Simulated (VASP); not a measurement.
Here is a VASP 6.6.1 calculation.

Contents of POSCAR:

```
BaF2
1.0
    0.0000000000      3.0971612412      3.0971612412
    3.0971612412      0.0000000000      3.0971612412
    3.0971612412      3.0971612412      0.0000000000
Ba F
1 2
Direct
    0.0000000000      0.0000000000      0.0000000000
    0.2500000000      0.2500000000      0.2500000000
    0.7500000000      0.7500000000      0.7500000000
```

The input INCAR.step1:

```
SYSTEM = BaF2
ALGO = Normal
EDIFF = 1E-8
ENCUT = 500
GGA = PE
ISMEAR = 0
LASPH = .True.
LCHARG = .False.
LREAL = .False.
LWAVE = .True.
NELM = 80
PREC = Accurate
SIGMA = 0.01
```

INCAR.step2

```
SYSTEM = BaF2
ALGO = Exact
EDIFF = 1E-8
ENCUT = 500
GGA = PE
ISMEAR = 0
ISTART = 1
LASPH = .True.
LCHARG = .False.
LOPTICS = .True.
LREAL = .False.
LWAVE = .True.
NBANDS = 91
NELM = 1
PREC = Accurate
SIGMA = 0.01
```

Contents of INCAR.step3:

```
SYSTEM = BaF2
ALGO = EVGW0
EDIFF = 1E-8
ENCUT = 500
ENCUTGW = 150.0
GGA = PE
ISMEAR = 0
ISTART = 1
LASPH = .True.
LCHARG = .False.
LREAL = .False.
LWAVE = .False.
NBANDS = 91
NBANDSGW = 20
NELMGW = 1
NOMEGA = 48
PREC = Accurate
PRECFOCK = Fast
SIGMA = 0.01
```

KPOINTS

```
k-points
0
Gamma
  4 4 4
  0 0 0
```

Potentials or basis: VASP PAW PBE potentials, release 64 (Ba_sv_GW, F_GW).

Launch:

```sh
$ cat potpaw_PBE.64/Ba_sv_GW/POTCAR potpaw_PBE.64/F_GW/POTCAR > POTCAR
$ cp INCAR.step1 INCAR
$ mpirun -np 1 vasp_std > vasp.out
$ cp INCAR.step2 INCAR
$ mpirun -np 1 vasp_std > vasp.out
$ cp INCAR.step3 INCAR
$ mpirun -np 1 vasp_std > vasp.out
```

**Question.** Estimate the quasiparticle gap.

**Answer.** 9.39 eV.

**Question.** Predict the least direct quasiparticle gap.

**Answer.** 9.52 eV.

**Question.** Predict the band gap on the k mesh, mean-field level.

**Answer.** 6.84 eV, indirect (least direct gap 6.94 eV).

Caveat: the k points lie up to 0.44 Å⁻¹ apart; bands, screening cutoff and mesh are small and nothing is extrapolated, so the quasiparticle values aren't converged; spin-orbit coupling is left out, which moves the levels of the heavy elements. A k mesh can miss the band edges.

Cost: the VASP run behind this (3 atoms in its input) took 7.1 min of wall time on one MPI rank of AMD EPYC 7R43 (Zen 3). The host was shared, so the time is rough.
